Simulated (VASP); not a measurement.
# Al2B3P5 (I-4m2) in VASP: a series of runs

Al2B3P5 is run at these levels: PBE; tasks: single point.

Program: VASP 6.6.1. These are calculated values, not measurements. Logs are shortened: lines on timing, memory, paths and dates and some standing lists are left out, and cuts for length are marked.

**1. The cell of the first run**

It takes space group I-4m2 (No. 119, tetragonal). Conventional cell: a = 3.435 Å, b = 3.435 Å, c = 25.573 Å, α = 90.00°, β = 90.00°, γ = 90.00°. Within 3.1 Å of Al (site symmetry 2mm) lie 4 P at 2.31 to 2.32 Å. Within 2.7 Å of B (site symmetry -4m2) lie 4 P at 2.04 Å. Within 2.7 Å of B (site symmetry 2mm) lie 4 P at 2.03 to 2.04 Å. P (site symmetry 2mm) has 2 B at 2.03 Å and 2 Al at 2.31 Å within 2.7 Å. Within 2.7 Å of P (site symmetry -4m2) lie 4 B at 2.04 Å. Within 2.7 Å of P (site symmetry 2mm) lie 2 B at 2.04 Å and 2 Al at 2.32 Å.

**2. Single point, PBE**

The input, INCAR:

```
PREC     = Accurate       # precision mode
ENCUT    = 520            # plane-wave cutoff, eV
EDIFF    = 1E-7           # SCF threshold, eV
ISMEAR   = 0              # smearing method
SIGMA    = 0.1            # smearing width, eV
LREAL    = False          # projectors in reciprocal space
LASPH    = True           # aspherical terms in the spheres
NELM     = 60             # most SCF steps
ALGO     = Normal         # electronic algorithm
ISIF     = 2              # what is computed and relaxed
LWAVE    = False          # write WAVECAR
LCHARG   = False          # write CHGCAR
GGA      = PE             # functional
NBANDS   = 31             # bands
```

The input, KPOINTS:

```
Automatic mesh
0
Gamma
  8 8 8
```

The input, POSCAR:

```
Al2B3P5
1.0
   -1.7175013618      1.7175013618     12.7866155037
    1.7175013618     -1.7175013618     12.7866155037
    1.7175013618      1.7175013618    -12.7866155037
Al B P
2 3 5
Direct
    0.3964924428      0.3964924428      0.0000000000
    0.6035075572      0.6035075572      0.0000000000
    0.0000000000      0.0000000000      0.0000000000
    0.7931502076      0.7931502076      0.0000000000
    0.2068497924      0.2068497924      0.0000000000
    0.3358236879      0.8358236879      0.5000000000
    0.7500000000      0.2500000000      0.5000000000
    0.1641763121      0.6641763121      0.5000000000
    0.5428071926      0.0428071926      0.5000000000
    0.9571928074      0.4571928074      0.5000000000
```

Potentials or basis: VASP PAW PBE potentials, release 64 (Al, B, P).

Started as:

```sh
$ cat potpaw_PBE.64/Al/POTCAR potpaw_PBE.64/B/POTCAR potpaw_PBE.64/P/POTCAR > POTCAR
$ mpirun -np 1 vasp_std > vasp.out
```

OUTCAR:

```text
PREC = Accurate
   ENCUT = 520
   EDIFF = 1E-7
   ISMEAR = 0
   LREAL = False
   LASPH = True
   NELM = 60
   ISIF = 2
   GGA = PE

 ion  position               nearest neighbor table
   1  0.396  0.396  0.000-   6 2.31   6 2.31  10 2.32  10 2.32
   2  0.604  0.604  0.000-   8 2.31   8 2.31   9 2.32   9 2.32
   3  0.000  0.000  0.000-   9 2.04  10 2.04   9 2.04  10 2.04
   4  0.793  0.793  0.000-   6 2.03   6 2.03   7 2.04   7 2.04
   5  0.207  0.207  0.000-   8 2.03   8 2.03   7 2.04   7 2.04
   6  0.336  0.836  0.500-   4 2.03   4 2.03   1 2.31   1 2.31
   7  0.750  0.250  0.500-   4 2.04   5 2.04   4 2.04   5 2.04
   8  0.164  0.664  0.500-   5 2.03   5 2.03   2 2.31   2 2.31
   9  0.543  0.043  0.500-   3 2.04   3 2.04   2 2.32   2 2.32
  10  0.957  0.457  0.500-   3 2.04   3 2.04   1 2.32   1 2.32

  LATTYP: Found a body centered tetragonal cell.
 ALAT       =     3.4350027236
 C/A-ratio  =     7.4448939536

  Lattice vectors:

 A1 = (  -1.7175013618,   1.7175013618,  12.7866155037)
 A2 = (   1.7175013618,  -1.7175013618,  12.7866155037)
 A3 = (   1.7175013618,   1.7175013618, -12.7866155037)

Analysis of symmetry for initial positions (statically):
=====================================================================
 Subroutine PRICEL returns:
 Original cell was already a primitive cell.

 Routine SETGRP: Setting up the symmetry group for a
 body centered tetragonal supercell.

 Subroutine GETGRP returns: Found  8 space group operations
 (whereof  8 operations were pure point group operations)
 out of a pool of 16 trial point group operations.

The static configuration has the point symmetry D_2d.

Analysis of symmetry for dynamics (positions and initial velocities):
=====================================================================
 Subroutine PRICEL returns:
 Original cell was already a primitive cell.

 Routine SETGRP: Setting up the symmetry group for a
 body centered tetragonal supercell.

 Subroutine GETGRP returns: Found  8 space group operations
 (whereof  8 operations were pure point group operations)
 out of a pool of 16 trial point group operations.

The dynamic configuration has the point symmetry D_2d.

 Subroutine INISYM returns: Found  8 space group operations
 (whereof  8 operations are pure point group operations),
 and found     1 'primitive' translations

[... 117 lines left out ...]
   ISYM   =      2    0-nonsym 1-usesym 2-fastsym
   POTIM  = 0.5000    time-step for ionic-motion
   TEBEG  =    0.0;   TEEND  =   0.0 temperature during run
   PSTRESS=    0.0 pullay stress
   NELECT =      40.0000    total number of electrons
   NUPDOWN=      -1.0000    fix difference up-down
   EMIN   =  10.00;   EMAX   =-10.00  energy-range for DOS
   EFERMI =   0.00;   METHOD = LEGACY
   ISMEAR =     0;   SIGMA  =   0.10  broadening in eV -4-tet -1-fermi 0-gaus
   EFERMI_NEDOS =   21; number of points for ismear=-14 and -15
   IALGO  =     38    algorithm
   IMIX   =      4    mixing-type and parameters
     AMIX     =   0.40;   BMIX     =  1.00
     AMIX_MAG =   1.60;   BMIX_MAG =  1.00
  volume/ion in A,a.u.               =      15.09       101.81
  Fermi-wavevector in a.u.,A,eV,Ry     =   1.051699  1.987423 15.049014  1.106071
  Thomas-Fermi vector in A             =   2.186753
   LORBIT       =      0    0 simple, 1 ext, 2 COOP (PROOUT), +10 PAW based schemes
   GGA     = PE    functional components
   LHFCALC =     F    Hartree Fock is set to
   AEXX    =    0.0000 exact exchange contribution
   IVDW    =     0    specifies the selected vdW correction
   LEPSILON=     F    determine dielectric tensor
   LRPA    =     F    only Hartree local field effects (RPA)
 non-spin polarized calculation
 Gauss-broadening in eV      SIGMA  =   0.10
  energy-cutoff  :      520.00
  volume of cell :      150.87
 maximum number of plane-waves:      4084
 NGX is ok and might be reduce to    98

 number of electron      40.0000000 magnetization

 Free energy of the ion-electron system (eV)
  ---------------------------------------------------
  ext. energy  EPLUGINS =         0.00000000
  ---------------------------------------------------
  free energy    TOTEN  =       -57.16061549 eV

  energy without entropy =      -57.16061542  energy(sigma->0) =      -57.16061546

 E-fermi :   6.9874     XC(G=0): -10.0903

 val. band max:        6.6827397637   @ k =   0.0000   0.0000   0.0000
 cond. band min:       7.3040605323   @ k =   0.5000   0.5000   0.5000
 fundamental gap:      0.6213207686
 Fermi energy:         6.9873805645

 k-point     1 :       0.0000    0.0000    0.0000
  band No.  band energies     occupation
      1      -7.8090      2.00000
      2      -7.2025      2.00000
      3      -6.3868      2.00000
      4      -4.6677      2.00000
      5      -4.4295      2.00000
      6      -0.2845      2.00000
[... 805 lines left out ...]
     30      12.2523      0.00000
     31      12.3939      0.00000

 [... further k-points ...]

------------------------ aborting loop because EDIFF is reached ----------------------------------------

  FORCE on cell =-STRESS in cart. coord.  units (eV):
  Direction    XX          YY          ZZ          XY          YZ          ZX
  --------------------------------------------------------------------------------------
  -------------------------------------------------------------------------------------
  Total       -0.1537410     -0.1537410     -0.0995585      0.0000000     -0.0000000      0.0000000
  in kB       -1.6326402     -1.6326402     -1.0572538      0.0000000     -0.0000000      0.0000000
  external PRESSURE =      -1.4408448 kB  Pullay stress =       0.0000000 kB

 VOLUME and BASIS-vectors are now :
 -----------------------------------------------------------------------------
  energy-cutoff  :      520.00
  volume of cell :      150.87
      direct lattice vectors                 reciprocal lattice vectors
    -1.717501362  1.717501362 12.786615504     0.000000000  0.291120584  0.039103389
     1.717501362 -1.717501362 12.786615504     0.291120584  0.000000000  0.039103389
     1.717501362  1.717501362-12.786615504     0.291120584  0.291120584  0.000000000

 POSITION                                       TOTAL-FORCE (eV/Angst)
 -----------------------------------------------------------------------------------
      0.00000      0.00000     10.13959         0.000000     -0.000000     -0.002378
      0.00000      0.00000     15.43364         0.000000     -0.000000      0.002378
      0.00000      0.00000      0.00000         0.000000     -0.000000      0.000000
      0.00000      0.00000     20.28341        -0.000000      0.000000      0.003784
      0.00000      0.00000      5.28982        -0.000000      0.000000     -0.003784
      1.71750      0.00000      8.58810         0.000000     -0.000000     -0.000794
      0.00000      1.71750      6.39331         0.000000     -0.000000      0.000000
      1.71750     -0.00000      4.19852         0.000000     -0.000000      0.000794
      0.00000      1.71750      1.09472         0.000000     -0.000000      0.001148
      0.00000      1.71750     11.69190         0.000000     -0.000000     -0.001148
 -----------------------------------------------------------------------------------
    total drift:                                0.000000     -0.000000     -0.000000

  FREE ENERGIE OF THE ION-ELECTRON SYSTEM (eV)
  ---------------------------------------------------
  free  energy   TOTEN  =       -57.1606154861 eV

  energy  without entropy=      -57.1606154245  energy(sigma->0) =      -57.16061546
```

OSZICAR:

```text
N       E                     dE             d eps       ncg     rms          rms(c)
DAV:   1     0.110163050490E+03    0.11016E+03   -0.16791E+04  3658   0.112E+03
DAV:   2    -0.495046934573E+02   -0.15967E+03   -0.15127E+03  4598   0.176E+02
DAV:   3    -0.588197188985E+02   -0.93150E+01   -0.92355E+01  4836   0.418E+01
DAV:   4    -0.589452868129E+02   -0.12557E+00   -0.12535E+00  4774   0.556E+00
DAV:   5    -0.589476268154E+02   -0.23400E-02   -0.23395E-02  4865   0.755E-01    0.124E+01
DAV:   6    -0.574861248663E+02    0.14615E+01   -0.18527E+00  4302   0.534E+00    0.750E+00
DAV:   7    -0.571643667682E+02    0.32176E+00   -0.11080E+00  4793   0.402E+00    0.165E+00
DAV:   8    -0.571588936002E+02    0.54732E-02   -0.79773E-02  4380   0.133E+00    0.591E-01
DAV:   9    -0.571600186478E+02   -0.11250E-02   -0.98606E-03  4797   0.437E-01    0.293E-01
DAV:  10    -0.571604192529E+02   -0.40061E-03   -0.13947E-03  4520   0.164E-01    0.876E-02
DAV:  11    -0.571605618741E+02   -0.14262E-03   -0.24765E-04  4724   0.728E-02    0.374E-02
DAV:  12    -0.571606037704E+02   -0.41896E-04   -0.37243E-05  4461   0.298E-02    0.157E-02
DAV:  13    -0.571606154501E+02   -0.11680E-04   -0.20784E-05  4527   0.217E-02    0.856E-03
DAV:  14    -0.571606155584E+02   -0.10838E-06   -0.79607E-07  4998   0.410E-03    0.729E-03
DAV:  15    -0.571606154861E+02    0.72353E-07   -0.83647E-08  3054   0.127E-03
   1 F= -.57160615E+02 E0= -.57160615E+02  d E =-.615923E-07
```

It took 71 min on 1 thread of Intel Xeon Platinum 8259CL at 2.50GHz (Skylake/Cascade Lake), shared host; peak memory 1.7 GiB.

What came out:

```
Free energy            : -57.1606 eV
Pressure               : -0.1 GPa
Largest force          : 0.004 eV/Å
Band gap on the k mesh : 0.62 eV (least direct gap 0.63 eV)
```

Forces in eV/Å, atoms in the order of the input:
```
Al   0.000  0.000 -0.002
Al   0.000  0.000  0.002
B    0.000  0.000  0.000
B    0.000  0.000  0.004
B    0.000  0.000 -0.004
P    0.000  0.000 -0.001
P    0.000  0.000  0.000
P    0.000  0.000  0.001
P    0.000  0.000  0.001
P    0.000  0.000 -0.001
```

Caveat: semilocal functionals underestimate gaps, and a narrow one can read as zero.

**3. Single point, PBE**

This run uses another cell than the first one, of 15.46 Å³/atom.

The input, INCAR:

```
SYSTEM = Al2B3P5
ALGO = Normal ; EDIFF = 1E-6
ENCUT = 520 ; GGA = PE
ISIF = 2 ; ISMEAR = 0
LASPH = .TRUE. ; LCHARG = .FALSE.
LREAL = .FALSE. ; LWAVE = .FALSE.
NBANDS = 31 ; NELM = 80
PREC = Accurate ; SIGMA = 0.1
```

The input, KPOINTS:

```
k-points
0
G
  8 8 8
  0 0 0
```

The input, POSCAR:

```
Al2B3P5
1.0
   -1.7613700300      1.7613700300     12.4547669400
    1.7613700300     -1.7613700300     12.4547669400
    1.7613700300      1.7613700300    -12.4547669400
Al B P
2 3 5
Direct
    0.4000000000      0.4000000000      0.0000000000
    0.6000000000      0.6000000000      0.0000000000
    0.0000000000      0.0000000000      0.0000000000
    0.8000000000      0.8000000000      0.0000000000
    0.2000000000      0.2000000000      0.0000000000
    0.3500000000      0.8500000000      0.5000000000
    0.7500000000      0.2500000000      0.5000000000
    0.1500000000      0.6500000000      0.5000000000
    0.5500000000      0.0500000000      0.5000000000
    0.9500000000      0.4500000000      0.5000000000
```

Potentials or basis: VASP PAW PBE potentials, release 64 (Al, B, P).

Started as:

```sh
$ cat potpaw_PBE.64/Al/POTCAR potpaw_PBE.64/B/POTCAR potpaw_PBE.64/P/POTCAR > POTCAR
$ mpirun -np 1 vasp_std > vasp.out
```

It took 59 min on 1 thread of Intel Xeon Platinum 8259CL at 2.50GHz (Skylake/Cascade Lake), shared host; peak memory 1.6 GiB.

It converged, with:

| Item | Value |
| --- | --- |
| Free energy | -54.5270 eV |
| Pressure | 3.8 GPa |
| Largest force | 4.751 eV/Å |
| Band gap on the k mesh | 1.12 eV (least direct gap 1.30 eV) |

Forces in eV/Å, atoms in the order of the input:
```
Al   0.000  0.000 -0.004
Al   0.000  0.000  0.004
B    0.000  0.000  0.000
B    0.000  0.000 -0.342
B    0.000  0.000  0.342
P    0.000  0.000 -4.751
P    0.000  0.000  0.000
P    0.000  0.000  4.751
P    0.000  0.000 -4.690
P    0.000  0.000  4.690
```

Stress tensor (GPa, compression positive):
```
4.16 0.00 0.00
0.00 4.16 0.00
0.00 0.00 2.96
```

Levels at points of the mesh, in eV from the valence-band top:
| k point | band 16 | band 17 | band 18 | band 19 | band 20 | band 21 | band 22 | band 23 | band 24 | band 25 |
| --- | --- | --- | --- | --- | --- | --- | --- | --- | --- | --- |
| (0.00, 0.00, 0.00) | -1.31 | -1.31 | -0.34 | 0.00 | 0.00 | 1.30 | 1.52 | 2.16 | 2.16 | 2.26 |
| (0.50, 0.00, 0.00) | -1.59 | -1.46 | -1.34 | -1.10 | -1.05 | 2.10 | 2.84 | 3.20 | 3.71 | 3.83 |
| (0.50, 0.50, 0.00) | -3.56 | -3.53 | -3.50 | -3.13 | -3.02 | 1.16 | 1.32 | 2.16 | 2.36 | 2.43 |
| (0.50, 0.50, 0.50) | -0.92 | -0.66 | -0.66 | -0.45 | -0.45 | 1.46 | 1.49 | 1.71 | 1.76 | 2.82 |

Caveat: the cell stands under pressure; forces of over 1 eV/Å act on the atoms, so gaps and moduli don't describe the material at rest. A k mesh can miss the band edges.
